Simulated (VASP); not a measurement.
# C18O in VASP: molecular dynamics with PBE

Aim: the molecular dynamics of C18O with PBE.

Program: VASP 6.6.1. These are calculated values, not measurements. Logs are shortened: lines on timing, memory, paths and dates and some standing lists are left out, and cuts for length are marked.

## (1) The cell of the first run

The cell holds a slab with vacuum, 19 atoms: a = 7.398 Å, b = 7.398 Å, c = 11.000 Å, α = 90.00°, β = 90.00°, γ = 120.00°.

## (2) Molecular dynamics, PBE, collinear spin, zero start

Contents of INCAR:

```
ALGO     = Normal         # electronic algorithm
EDIFF    = 1E-5           # SCF threshold, eV
ENCUT    = 440            # plane-wave cutoff, eV
GGA      = PE             # functional
GGA_COMPAT= False        
IBRION   = 0              # ionic algorithm
ISIF     = 2              # what is computed and relaxed
ISMEAR   = -1             # smearing method
ISPIN    = 2              # spin polarisation
ISYM     = 0            
LANGEVIN_GAMMA= 20 20        
LASPH    = True           # aspherical terms in the spheres
LCHARG   = False          # write CHGCAR
LORBIT   = 11             # projections on sites
LREAL    = False          # projectors in reciprocal space
LWAVE    = False          # write WAVECAR
MAGMOM   = 0 0 0 0 0 0 0 0 0 0 0 0 0 0 0 0 0 0 0 # initial moments
MAXMIX   = 40           
MDALGO   = 3            
NBANDS   = 58             # bands
NELM     = 200            # most SCF steps
NELMDL   = -8           
NELMIN   = 4            
NSW      = 40             # ionic steps
POTIM    = 1.0            # step
PREC     = Normal         # precision mode
RANDOM_SEED= 478299 0 0   
SIGMA    = 0.02           # smearing width, eV
TEBEG    = 500.0        
TEEND    = 500.0
```

Contents of KPOINTS:

```
k-points
0
Gamma
  2 2 1
```

Contents of POSCAR:

```
C18O
1.0
    7.3980000000      0.0000000000      0.0000000000
   -3.6990000000      6.4068560000      0.0000000000
    0.0000000000      0.0000000000     11.0000000000
C O
18 1
Direct
   -0.0011232400     -0.0092484700      0.0804477100
    0.2193863800      0.0977836600      0.0882799300
   -0.0011149100      0.3261079300      0.0804420100
    0.2194041300      0.4395831100      0.0882523500
    0.0000694700      0.6590239700      0.0809070200
    0.2199941200      0.7689914600      0.0817769900
    0.3306602800     -0.0080482900      0.0860384500
    0.5571846200      0.1052173200      0.0860486800
    0.3270913500      0.3225368300      0.1119785300
    0.5607322000      0.4393562200      0.1120297000
    0.3306662900      0.6566896600      0.0860280000
    0.5571794600      0.7699486300      0.0860321500
    0.6678485400     -0.0070810400      0.0817720100
    0.8877739900      0.1028779800      0.0808821500
    0.6684507500      0.3223135400      0.0883181700
    0.8889609500      0.4357893400      0.0804648400
    0.6684407400      0.6640938900      0.0882839000
    0.8889531900      0.7711369400      0.0804630100
    0.4438164900      0.3809307200      0.2261000200
```

Potentials or basis: VASP PAW PBE potentials, release 64 (C, O).

Run with:

```sh
cat potpaw_PBE.64/C/POTCAR potpaw_PBE.64/O/POTCAR > POTCAR
mpirun -np 1 vasp_std > vasp.out
```

OUTCAR:

```text
EDIFF = 1E-5
   ENCUT = 440
   GGA = PE
   IBRION = 0
   ISIF = 2
   ISMEAR = -1
   ISPIN = 2
   ISYM = 0
   LASPH = True
   LORBIT = 11
   LREAL = False
   NELM = 200
   NELMDL = -8
   NELMIN = 4
   NSW = 40
   POTIM = 1.0
   PREC = Normal
   TEBEG = 500.0

 ion  position               nearest neighbor table
   1  0.999  0.991  0.080-  18 1.41   2 1.42  14 1.43
   2  0.219  0.098  0.088-   7 1.39   1 1.42   9 1.46
   3  0.999  0.326  0.080-  16 1.41   4 1.42  14 1.43
   4  0.219  0.440  0.088-  11 1.39   3 1.42   9 1.46
   5  0.000  0.659  0.081-   6 1.41  18 1.43  16 1.43
   6  0.220  0.769  0.082-   5 1.41   7 1.43  11 1.43
   7  0.331  0.992  0.086-   2 1.39   6 1.43   8 1.45
   8  0.557  0.105  0.086-  15 1.39  13 1.43   7 1.45
   9  0.327  0.323  0.112-  19 1.46   4 1.46   2 1.46  10 1.50
  10  0.561  0.439  0.112-  19 1.46  17 1.46  15 1.46   9 1.50
  11  0.331  0.657  0.086-   4 1.39   6 1.43  12 1.45
  12  0.557  0.770  0.086-  17 1.39  13 1.43  11 1.45
  13  0.668  0.993  0.082-  14 1.41   8 1.43  12 1.43
  14  0.888  0.103  0.081-  13 1.41   1 1.43   3 1.43
  15  0.668  0.322  0.088-   8 1.39  16 1.42  10 1.46
  16  0.889  0.436  0.080-   3 1.41  15 1.42   5 1.43
  17  0.668  0.664  0.088-  12 1.39  18 1.42  10 1.46
  18  0.889  0.771  0.080-   1 1.41  17 1.42   5 1.43
  19  0.444  0.381  0.226-   9 1.46  10 1.46

IMPORTANT INFORMATION: All symmetrisations will be switched off!
NOSYMM: (Re-)initialisation of all symmetry stuff for point group C_1.

----------------------------------------------------------------------------------------

                                     Primitive cell

  volume of cell :     521.3771

  direct lattice vectors                    reciprocal lattice vectors
     7.398000000  0.000000000  0.000000000     0.135171668  0.078041398  0.000000000
    -3.699000000  6.406856000  0.000000000     0.000000000  0.156082796  0.000000000
     0.000000000  0.000000000 11.000000000     0.000000000  0.000000000  0.090909091

  length of vectors
     7.398000000  7.398000054 11.000000000     0.156082797  0.156082796  0.090909091

  position of ions in fractional coordinates (direct lattice)
     0.998876760  0.990751530  0.080447710
     0.219386380  0.097783660  0.088279930
     0.998885090  0.326107930  0.080442010
     0.219404130  0.439583110  0.088252350
     0.000069470  0.659023970  0.080907020
     0.219994120  0.768991460  0.081776990
[... 11 lines left out ...]
     0.888953190  0.771136940  0.080463010
     0.443816490  0.380930720  0.226100020

  ion indices of the primitive-cell ions
   primitive index   ion index
                 1           1
                 2           2
                 3           3
                 4           4
                 5           5
                 6           6
[... 11 lines left out ...]
                18          18
                19          19

----------------------------------------------------------------------------------------

 KPOINTS: k-points

Automatic generation of k-mesh.
 Grid dimensions read from file:
 generate k-points for:    2    2    1

 Generating k-lattice:

  Cartesian coordinates                     Fractional coordinates (reciprocal lattice)
     0.067585834  0.039020699  0.000000000     0.500000000 -0.000000000  0.000000000
     0.000000000  0.078041398  0.000000000     0.000000000  0.500000000  0.000000000
     0.000000000  0.000000000  0.090909091     0.000000000  0.000000000  1.000000000

  Length of vectors
     0.078041399  0.078041398  0.090909091

  Shift w.r.t. Gamma in fractional coordinates (k-lattice)
     0.000000000  0.000000000  0.000000000

[... 25 lines left out ...]
   LSORBIT =      F    spin-orbit coupling
   LASPH  =      T    aspherical Exc in radial PAW
   ENCUT  =  440.0 eV  32.34 Ry    5.69 a.u.  12.65 12.65 18.81*2*pi/ulx,y,z
   NELM   =    200;   NELMIN=  4; NELMDL= -8     # of ELM steps
   EDIFF  = 0.1E-04   stopping-criterion for ELM
   LREAL  =      F    real-space projection
   EDIFFG = 0.1E-03   stopping-criterion for IOM
   NSW    =     40    number of steps for IOM
   IBRION =      0    ionic relax: 0-MD 1-quasi-New 2-CG
   NFREE  =      0    steps in history (QN), initial steepest desc. (CG)
   ISIF   =      2    stress and relaxation
   ISYM   =      0    0-nonsym 1-usesym 2-fastsym
   POTIM  = 1.0000    time-step for ionic-motion
   TEBEG  =  500.0;   TEEND  = 500.0 temperature during run
   PSTRESS=    0.0 pullay stress
   NELECT =      78.0000    total number of electrons
   NUPDOWN=      -1.0000    fix difference up-down
   EMIN   =  10.00;   EMAX   =-10.00  energy-range for DOS
   EFERMI =   0.00;   METHOD = LEGACY
   ISMEAR =    -1;   SIGMA  =   0.02  broadening in eV -4-tet -1-fermi 0-gaus
   EFERMI_NEDOS =   21; number of points for ismear=-14 and -15
   IALGO  =     38    algorithm
   IMIX   =      4    mixing-type and parameters
     AMIX     =   0.40;   BMIX     =  1.00
     AMIX_MAG =   1.60;   BMIX_MAG =  1.00
  volume/ion in A,a.u.               =      27.44       185.18
  Fermi-wavevector in a.u.,A,eV,Ry     =   0.869072  1.642308 10.276289  0.755286
  Thomas-Fermi vector in A             =   1.987841
   LORBIT       =     11    0 simple, 1 ext, 2 COOP (PROOUT), +10 PAW based schemes
   GGA     = PE    functional components
   LHFCALC =     F    Hartree Fock is set to
   AEXX    =    0.0000 exact exchange contribution
   IVDW    =     0    specifies the selected vdW correction
   LEPSILON=     F    determine dielectric tensor
   LRPA    =     F    only Hartree local field effects (RPA)
 molecular dynamics for ions
 spin polarized calculation
  energy-cutoff  :      440.00
  volume of cell :      521.38
 maximum number of plane-waves:     10981
   NGX = 25   NGY = 25   NGZ = 37

--------------------------------------- Ionic step        1  -------------------------------------------

 number of electron      78.0000007 magnetization       0.0000001

 number of electron      78.0000007 magnetization      -0.0000000

 Free energy of the ion-electron system (eV)
  ---------------------------------------------------
  ext. energy  EPLUGINS =         0.00000000
  ---------------------------------------------------
  free energy    TOTEN  =      -169.90520084 eV

  energy without entropy =     -169.90491599  energy(sigma->0) =     -169.90505841

------------------------ aborting loop because EDIFF is reached ----------------------------------------

  FORCE on cell =-STRESS in cart. coord.  units (eV):
  Direction    XX          YY          ZZ          XY          YZ          ZX
  --------------------------------------------------------------------------------------
  -------------------------------------------------------------------------------------
  Total        5.1363355      3.6137019     -0.6222856      1.3163357      0.0025384      0.0069822
  in kB       15.7838154     11.1048049     -1.9122663      4.0450627      0.0078004      0.0214562
  external PRESSURE =       8.3254513 kB  Pullay stress =       0.0000000 kB
[... 170 lines left out ...]
  ENERGY OF THE ELECTRON-ION-THERMOSTAT SYSTEM (eV)
  ---------------------------------------------------
% ion-electron   TOTEN  =      -169.701205  see above
  kinetic energy EKIN   =         1.066432
  kin. lattice  EKIN_LAT=         0.000000  (temperature  434.22 K)
  nose potential ES     =         0.000000
  nose kinetic   EPS    =         0.000000
  ---------------------------------------------------
  total energy   ETOTAL =      -168.634773 eV

[... ionic steps 4 to 37 ...]

--------------------------------------- Ionic step       38  -------------------------------------------

 number of electron      77.9999997 magnetization       0.0015714

------------------------ aborting loop because EDIFF is reached ----------------------------------------
[... 121 lines left out ...]
--------------------------------------- Ionic step       40  -------------------------------------------

 number of electron      77.9999986 magnetization      -0.0420301

 Free energy of the ion-electron system (eV)
  ---------------------------------------------------
  ext. energy  EPLUGINS =         0.00000000
  ---------------------------------------------------
  free energy    TOTEN  =      -169.11652972 eV

  energy without entropy =     -169.11120796  energy(sigma->0) =     -169.11386884

 E-fermi :  -1.5712     XC(G=0):  -4.0777

 val. band max:       -1.6154018976   @ k =   0.0000   0.0000   0.0000
 cond. band min:      -1.5267215307   @ k =   0.0000   0.0000   0.0000
 fundamental gap:      0.0886803669
 Fermi energy:        -1.5712128885

 spin component 1

 k-point     1 :       0.0000    0.0000    0.0000
  band No.  band energies     occupation
      1     -24.0192      1.00000
      2     -20.8919      1.00000
      3     -18.8164      1.00000
      4     -18.7402      1.00000
      5     -18.5769      1.00000
      6     -18.5438      1.00000
[... 205 lines left out ...]
     50       4.4128      0.00000
     51       4.6230      0.00000
 Fermi energy:        -1.5712128885

 spin component 2

 k-point     1 :       0.0000    0.0000    0.0000
  band No.  band energies     occupation
      1     -24.0191      1.00000
      2     -20.8949      1.00000
      3     -18.8190      1.00000
      4     -18.7442      1.00000
      5     -18.5795      1.00000
      6     -18.5478      1.00000
[... 205 lines left out ...]
     50       4.3966      0.00000
     51       4.5943      0.00000
 [bands above 51 left out]

------------------------ aborting loop because EDIFF is reached ----------------------------------------

  FORCE on cell =-STRESS in cart. coord.  units (eV):
  Direction    XX          YY          ZZ          XY          YZ          ZX
  --------------------------------------------------------------------------------------
  -------------------------------------------------------------------------------------
  Total        1.1859418      4.5072854     -3.3463574     -0.2883754      0.8620997     -0.8077282
  in kB        3.6443661     13.8507621    -10.2832627     -0.8861694      2.6492083     -2.4821261
  external PRESSURE =       2.4039552 kB  Pullay stress =       0.0000000 kB
[... 40 lines left out ...]
  ENERGY OF THE ELECTRON-ION-THERMOSTAT SYSTEM (eV)
  ---------------------------------------------------
% ion-electron   TOTEN  =      -169.116530  see above
  kinetic energy EKIN   =         1.138578
  kin. lattice  EKIN_LAT=         0.000000  (temperature  463.60 K)
  nose potential ES     =         0.000000
  nose kinetic   EPS    =         0.000000
  ---------------------------------------------------
  total energy   ETOTAL =      -167.977952 eV

 total charge

# of ion       s       p       d       tot
------------------------------------------
    1        0.872   1.794   0.000   2.666
    2        0.868   1.799   0.000   2.667
    3        0.860   1.757   0.000   2.617
    4        0.859   1.754   0.000   2.613
    5        0.870   1.798   0.000   2.669
    6        0.875   1.829   0.000   2.703
[... 11 lines left out ...]
   18        0.884   1.865   0.000   2.749
   19        1.614   3.358   0.000   4.972
--------------------------------------------------
tot         17.160  35.418   0.000  52.578

 magnetization (x)

# of ion       s       p       d       tot
------------------------------------------
    1       -0.000   0.002   0.000   0.002
    2       -0.000  -0.004   0.000  -0.005
    3       -0.000   0.002   0.000   0.001
    4       -0.000  -0.004   0.000  -0.005
    5        0.000   0.002   0.000   0.002
    6        0.000   0.000   0.000   0.000
[... 11 lines left out ...]
   18       -0.000  -0.004   0.000  -0.004
   19        0.000   0.000   0.000   0.000
--------------------------------------------------
tot         -0.002  -0.011   0.000  -0.013
```

It took 35 min on 1 thread of Intel Xeon 6975P-C (Granite Rapids), shared host; peak memory 0.64 GiB.

Results:

| Item | Value |
| --- | --- |
| Valence electrons inside the program's atomic spheres | C 2.67, 2.62, 2.61, 2.70, 2.65, 2.60, 2.56, 2.57, 2.63, 2.64, 2.66, 2.75 (each value once); O 4.97 |

Caveat: the k points lie up to 0.49 Å⁻¹ apart; the cutoff is under 1.25 times the usual one of these potentials, so pressure, stress and relaxed cells hold a basis-set (Pulay) error; there is no dipole correction, which matters where the two faces differ.
